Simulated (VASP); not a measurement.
# As2Se (P6/mmm) in VASP: single point with r2SCAN

Aim: the single point of As2Se with r2SCAN.

All numbers are computed with VASP 6.6.1; they aren't measurements. Logs are shortened: lines on timing, memory, paths and dates and some standing lists are left out, and cuts for length are marked.

## 1. The cell of the first run

Symmetry: P6/mmm, No. 191, hexagonal system. The conventional cell has a = 4.539 Å, b = 4.539 Å, c = 3.418 Å, α = 90.00°, β = 90.00°, γ = 120.00°. As (site symmetry -6m2) has 5 As at 2.62 to 3.42 Å and 6 Se at 3.13 Å within 3.5 Å. Se (site symmetry 6/mmm) has 12 As at 3.13 Å and 2 Se at 3.42 Å within 4.1 Å.

## 2. Single point, r2SCAN

Input file POSCAR:

```
As2Se
1.0
    4.5385856852      0.0000000000      0.0000000000
   -2.2692928426      3.9305305006      0.0000000000
    0.0000000000      0.0000000000      3.4181527843
As Se
2 1
Direct
    0.3333333333      0.6666666667      0.5000000000
    0.6666666667      0.3333333333      0.5000000000
    0.0000000000      0.0000000000      0.0000000000
```

Input file INCAR.step1:

```
SYSTEM = As2Se
PREC = Accurate
ENCUT = 520
ISMEAR = 0
SIGMA = 0.1
LREAL = .FALSE.
LASPH = .TRUE.
NELM = 80
NBANDS = 15
GGA = PE
ALGO = Normal
EDIFF = 1E-4
LWAVE = .TRUE.
LCHARG = .FALSE.
```

Input file INCAR.step2:

```
SYSTEM = As2Se
PREC = Accurate
ENCUT = 520
EDIFF = 1E-6
ISMEAR = 0
SIGMA = 0.1
LREAL = .FALSE.
LASPH = .TRUE.
NELM = 80
ALGO = Normal
ISIF = 2
LWAVE = .FALSE.
LCHARG = .FALSE.
METAGGA = R2SCAN
LMIXTAU = .TRUE.
NBANDS = 15
ISTART = 1
```

Input file KPOINTS:

```
regular mesh
0
G
  12 12 12
  0 0 0
```

Potentials or basis: VASP PAW PBE potentials, release 64 (As, Se).

Started as:

```
cat potpaw_PBE.64/As/POTCAR potpaw_PBE.64/Se/POTCAR > POTCAR
cp INCAR.step1 INCAR
mpirun -np 1 vasp_std > vasp.out
cp INCAR.step2 INCAR
mpirun -np 1 vasp_std > vasp.out
```

OUTCAR:

```text
SYSTEM = As2Se
   PREC = Accurate
   ENCUT = 520
   EDIFF = 1E-6
   ISMEAR = 0
   LREAL = .FALSE.
   LASPH = .TRUE.
   NELM = 80
   ISIF = 2
   METAGGA = R2SCAN
   ISTART = 1

 ion  position               nearest neighbor table
   1  0.333  0.667  0.500-   2 2.62   2 2.62   2 2.62
   2  0.667  0.333  0.500-   1 2.62   1 2.62   1 2.62
   3  0.000  0.000  0.000-

  LATTYP: Found a hexagonal cell.
 ALAT       =     4.5385856852
 C/A-ratio  =     0.7531317070

  Lattice vectors:

 A1 = (   4.5385856852,   0.0000000000,   0.0000000000)
 A2 = (  -2.2692928426,   3.9305305006,   0.0000000000)
 A3 = (   0.0000000000,   0.0000000000,   3.4181527843)

Analysis of symmetry for initial positions (statically):
=====================================================================
 Subroutine PRICEL returns:
 Original cell was already a primitive cell.

 Routine SETGRP: Setting up the symmetry group for a
 hexagonal supercell.

 Subroutine GETGRP returns: Found 24 space group operations
 (whereof 24 operations were pure point group operations)
 out of a pool of 24 trial point group operations.

The static configuration has the point symmetry D_6h.

Analysis of symmetry for dynamics (positions and initial velocities):
=====================================================================
 Subroutine PRICEL returns:
 Original cell was already a primitive cell.

 Routine SETGRP: Setting up the symmetry group for a
 hexagonal supercell.

 Subroutine GETGRP returns: Found 24 space group operations
 (whereof 24 operations were pure point group operations)
 out of a pool of 24 trial point group operations.

The dynamic configuration has the point symmetry D_6h.

 Subroutine INISYM returns: Found 24 space group operations
 (whereof 24 operations are pure point group operations),
 and found     1 'primitive' translations

----------------------------------------------------------------------------------------

                                     Primitive cell

  volume of cell :      60.9766

  direct lattice vectors                    reciprocal lattice vectors
     4.538585685  0.000000000  0.000000000     0.220332956  0.127209291  0.000000000
    -2.269292843  3.930530501  0.000000000     0.000000000  0.254418583  0.000000000
     0.000000000  0.000000000  3.418152784     0.000000000  0.000000000  0.292555676

  length of vectors
     4.538585685  4.538585685  3.418152784     0.254418583  0.254418583  0.292555676

  position of ions in fractional coordinates (direct lattice)
     0.333333333  0.666666667  0.500000000
     0.666666667  0.333333333  0.500000000
     0.000000000  0.000000000  0.000000000

  ion indices of the primitive-cell ions
   primitive index   ion index
                 1           1
                 2           2
                 3           3

----------------------------------------------------------------------------------------

 KPOINTS: regular mesh

Automatic generation of k-mesh.
 Grid dimensions read from file:
 generate k-points for:   12   12   12

 Generating k-lattice:

  Cartesian coordinates                     Fractional coordinates (reciprocal lattice)
     0.018361080  0.010600774  0.000000000     0.083333333  0.000000000  0.000000000
     0.000000000  0.021201549  0.000000000     0.000000000  0.083333333  0.000000000
     0.000000000  0.000000000  0.024379640     0.000000000  0.000000000  0.083333333

  Length of vectors
     0.021201549  0.021201549  0.024379640

  Shift w.r.t. Gamma in fractional coordinates (k-lattice)
     0.000000000  0.000000000  0.000000000

 Subroutine IBZKPT returns following result:
 ===========================================

 Found    133 irreducible k-points:

 Following reciprocal coordinates:
            Coordinates               Weight
  0.000000  0.000000  0.000000      1.000000
  0.083333  0.000000  0.000000      6.000000
  0.166667 -0.000000  0.000000      6.000000
  0.250000 -0.000000  0.000000      6.000000
  0.333333 -0.000000  0.000000      6.000000
  0.416667 -0.000000  0.000000      6.000000
[... 16 lines left out ...]
  0.250000 -0.000000  0.083333     12.000000
  0.333333 -0.000000  0.083333     12.000000
 [... further k-points ...]
   k-points           NKPTS =    133   k-points in BZ     NKDIM =    133   number of bands    NBANDS=     15
   number of dos      NEDOS =    301   number of ions     NIONS =      3
   total plane-waves  NPLWV =  36288
   dimension x,y,z NGX =    36 NGY =   36 NGZ =   28
   dimension x,y,z NGXF=    72 NGYF=   72 NGZF=   56
   ions per type =               2   1
   NGX,Y,Z   is equivalent  to a cutoff of  13.19, 13.19, 13.62 a.u.
   NGXF,Y,Z  is equivalent  to a cutoff of  26.37, 26.37, 27.24 a.u.
 SYSTEM =  As2Se
   PREC   = accura    normal or accurate (medium, high low for compatibility)
   ISTART =      1    job   : 0-new  1-cont  2-samecut
   ICHARG =      0    charge: 1-file 2-atom 10-const
   ISPIN  =      1    spin polarized calculation?
   LNONCOLLINEAR =      F non collinear calculations
   LSORBIT =      F    spin-orbit coupling
   LASPH  =      T    aspherical Exc in radial PAW
   ENCUT  =  520.0 eV  38.22 Ry    6.18 a.u.   8.44  8.44  6.36*2*pi/ulx,y,z
   NELM   =     80;   NELMIN=  2; NELMDL=  0     # of ELM steps
   EDIFF  = 0.1E-05   stopping-criterion for ELM
   LREAL  =      F    real-space projection
   EDIFFG = 0.1E-04   stopping-criterion for IOM
   NSW    =      0    number of steps for IOM
   IBRION =     -1    ionic relax: 0-MD 1-quasi-New 2-CG
   NFREE  =      0    steps in history (QN), initial steepest desc. (CG)
   ISIF   =      2    stress and relaxation
   ISYM   =      2    0-nonsym 1-usesym 2-fastsym
   POTIM  = 0.5000    time-step for ionic-motion
   TEBEG  =    0.0;   TEEND  =   0.0 temperature during run
   PSTRESS=    0.0 pullay stress
   NELECT =      16.0000    total number of electrons
   NUPDOWN=      -1.0000    fix difference up-down
   EMIN   =  10.00;   EMAX   =-10.00  energy-range for DOS
   EFERMI =   0.00;   METHOD = LEGACY
   ISMEAR =     0;   SIGMA  =   0.10  broadening in eV -4-tet -1-fermi 0-gaus
   EFERMI_NEDOS =   21; number of points for ismear=-14 and -15
   IALGO  =     38    algorithm
   IMIX   =      4    mixing-type and parameters
     AMIX     =   0.40;   BMIX     =  1.00
     AMIX_MAG =   1.60;   BMIX_MAG =  1.00
  volume/ion in A,a.u.               =      20.33       137.16
  Fermi-wavevector in a.u.,A,eV,Ry     =   1.048078  1.980581 14.945569  1.098468
  Thomas-Fermi vector in A             =   2.182985
   LORBIT       =      0    0 simple, 1 ext, 2 COOP (PROOUT), +10 PAW based schemes
   METAGGA = R2SCAN    functional components
   LHFCALC =     F    Hartree Fock is set to
   AEXX    =    0.0000 exact exchange contribution
   IVDW    =     0    specifies the selected vdW correction
   LEPSILON=     F    determine dielectric tensor
   LRPA    =     F    only Hartree local field effects (RPA)
 non-spin polarized calculation
 Gauss-broadening in eV      SIGMA  =   0.10
  energy-cutoff  :      520.00
  volume of cell :       60.98
 maximum number of plane-waves:      1669
 NGX is ok and might be reduce to    36

 number of electron      16.0000000 magnetization

 Free energy of the ion-electron system (eV)
  ---------------------------------------------------
  ext. energy  EPLUGINS =         0.00000000
  ---------------------------------------------------
  free energy    TOTEN  =       -42.04742548 eV

  energy without entropy =      -42.03963211  energy(sigma->0) =      -42.04352879

 E-fermi :   5.3993     XC(G=0): -10.9498

 val. band max:        5.3906149299   @ k =   0.5000  -0.0000   0.1667
 cond. band min:       5.4021577759   @ k =   0.2500   0.0833   0.0833
 fundamental gap:      0.0115428460
 Fermi energy:         5.3993341871

 k-point     1 :       0.0000    0.0000    0.0000
  band No.  band energies     occupation
      1     -10.4962      2.00000
      2      -5.5661      2.00000
      3      -2.4882      2.00000
      4       1.1933      2.00000
      5       1.1933      2.00000
      6       1.5724      2.00000
      7       1.5724      2.00000
      8       2.9953      2.00000
      9       8.0201      0.00000
     10       9.3874      0.00000
     11       9.8546      0.00000
     12      10.5879      0.00000
     13      10.5879      0.00000
     14      16.9795      0.00000
     15      17.2968      0.00000

 k-point     2 :       0.0833    0.0000    0.0000
  band No.  band energies     occupation
      1     -10.4347      2.00000
      2      -5.6463      2.00000
      3      -2.7846      2.00000
      4       0.6689      2.00000
      5       0.9618      2.00000
      6       2.1972      2.00000
      7       2.3647      2.00000
      8       3.0575      2.00000
      9       7.9268      0.00000
     10       9.2652      0.00000
     11       9.9279      0.00000
     12      10.3214      0.00000
     13      10.5210      0.00000
     14      16.6770      0.00000
     15      16.7469      0.00000

 k-point     3 :       0.1667   -0.0000    0.0000
  band No.  band energies     occupation
      1     -10.2514      2.00000
      2      -5.8823      2.00000
      3      -3.4621      2.00000
      4       0.1036      2.00000
      5       1.1458      2.00000
      6       3.0560      2.00000
      7       3.2423      2.00000
      8       3.6230      2.00000
      9       7.6605      0.00000
     10       8.9383      0.00000
     11       9.4570      0.00000
     12      10.3298      0.00000
     13      10.3669      0.00000
     14      16.0318      0.00000
     15      16.0904      0.00000
[... 343 lines left out ...]
 k-point    23 :       0.2500   -0.0000    0.0833
  band No.  band energies     occupation
      1      -9.8785      2.00000
      2      -6.2750      2.00000
      3      -4.1242      2.00000
      4      -0.2739      2.00000
      5       1.5697      2.00000
      6       3.3638      2.00000
      7       3.9822      2.00000
      8       4.9465      2.00000
      9       6.6918      0.00000
     10       8.0777      0.00000
     11       8.8831      0.00000
     12       9.7889      0.00000
     13      11.4853      0.00000
     14      15.3680      0.00000
     15      15.5676      0.00000

 k-point    24 :       0.3333   -0.0000    0.0833
  band No.  band energies     occupation
      1      -9.4770      2.00000
      2      -6.7898      2.00000
      3      -4.6559      2.00000
      4      -0.5991      2.00000
      5       2.1869      2.00000
      6       3.9594      2.00000
      7       4.8309      2.00000
      8       5.1747      1.99851
      9       6.8887      0.00000
     10       7.7412      0.00000
     11       8.2266      0.00000
     12       9.5212      0.00000
     13      12.2314      0.00000
     14      14.7094      0.00000
     15      14.8887      0.00000

 [... further k-points ...]

------------------------ aborting loop because EDIFF is reached ----------------------------------------

  FORCE on cell =-STRESS in cart. coord.  units (eV):
  Direction    XX          YY          ZZ          XY          YZ          ZX
  --------------------------------------------------------------------------------------
  -------------------------------------------------------------------------------------
  Total       -0.0279632     -0.0279632     -0.0286931      0.0000000      0.0000000      0.0000000
  in kB       -0.7347404     -0.7347404     -0.7539185      0.0000000      0.0000000      0.0000000
  external PRESSURE =      -0.7411331 kB  Pullay stress =       0.0000000 kB

 VOLUME and BASIS-vectors are now :
 -----------------------------------------------------------------------------
  energy-cutoff  :      520.00
  volume of cell :       60.98
      direct lattice vectors                 reciprocal lattice vectors
     4.538585685  0.000000000  0.000000000     0.220332956  0.127209291  0.000000000
    -2.269292843  3.930530501  0.000000000     0.000000000  0.254418583  0.000000000
     0.000000000  0.000000000  3.418152784     0.000000000  0.000000000  0.292555676

 POSITION                                       TOTAL-FORCE (eV/Angst)
 -----------------------------------------------------------------------------------
     -0.00000      2.62035      1.70908         0.000000     -0.000000      0.000000
      2.26929      1.31018      1.70908        -0.000000     -0.000000     -0.000000
      0.00000      0.00000      0.00000        -0.000000      0.000000     -0.000000
 -----------------------------------------------------------------------------------
    total drift:                               -0.000000      0.000000     -0.000000

  FREE ENERGIE OF THE ION-ELECTRON SYSTEM (eV)
  ---------------------------------------------------
  free  energy   TOTEN  =       -42.0474254775 eV

  energy  without entropy=      -42.0396321087  energy(sigma->0) =      -42.04352879
```

Run time: 18 min. Hardware: 1 thread of AMD EPYC, shared host; peak memory 0.25 GiB.

Results:

```yaml
Free_energy: -42.0474 eV
Pressure: -0.1 GPa
Band_gap_on_the_k_mesh: zero (bands 8 and 9 overlap by 3.10 eV)
```

Levels at points of the mesh, in eV from the Fermi level:
| k point | band 6 | band 7 | band 8 | band 9 | band 10 | band 11 |
| --- | --- | --- | --- | --- | --- | --- |
| (0.00, 0.00, 0.00) | -3.83 | -3.83 | -2.40 | 2.62 | 3.99 | 4.46 |
| (0.50, 0.00, 0.00) | -0.90 | -0.72 | 0.36 | 0.50 | 2.53 | 3.35 |
| (0.00, 0.00, 0.50) | -3.34 | -2.52 | -1.92 | -1.92 | -0.14 | 0.70 |
| (0.50, 0.00, 0.50) | -4.41 | -2.42 | -2.37 | 1.87 | 2.35 | 3.85 |

Caveat: the PAW data sets were made with another functional, which shifts forces and pressure a little.
